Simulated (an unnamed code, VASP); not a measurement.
Ge: VASP beside the unnamed code

```
Ge
1.0
     5.70027    0.00000    0.00000
     0.00000    5.70027    0.00000
     0.00000    0.00000    5.70027
Ge
8
Direct
  0.50000 0.50000 0.50000
  0.00000 0.00000 0.00000
  0.25000 0.00000 0.50000
  0.50000 0.25000 0.00000
  0.50000 0.75000 0.00000
  0.75000 0.00000 0.50000
  0.00000 0.50000 0.75000
  0.00000 0.50000 0.25000
```

Alike in both runs: task relaxation of cell and atoms; functional PBEsol; k mesh 4 × 4 × 4; occupations gaussian, width 0.1 eV; no spin polarisation.

|  | VASP | unnamed code |
| --- | --- | --- |
| version | VASP 6.6.1 | unnamed code |
| potentials or method | VASP PAW PBE potentials, release 64 (Ge_d), cutoff 600 eV | scalar-relativistic, plane waves, PAW |
| valence electrons in the cell | 112 | 112 |

The unnamed code gave:

| Item | Value |
| --- | --- |
| gap on the k mesh at the Fermi level, each at its own relaxed structure (eV) | none |
| relaxed volume (Å³/atom) | 18.97 |
| relaxed length of the cell vector where the two differ most in proportion (Å) | 5.334 |

Problem. Estimate VASP's values.

Solution. gap on the k mesh at the Fermi level, each at its own relaxed structure (eV): none; relaxed volume (Å³/atom): 18.94; relaxed length of the cell vector where the two differ most in proportion (Å): 5.331.

VASP's potentials were made for PBE, not for PBEsol. A gap of «none» marks a metal or a gap that the smearing closes.

Noted on VASP's run: the volume moved by over 15 %.
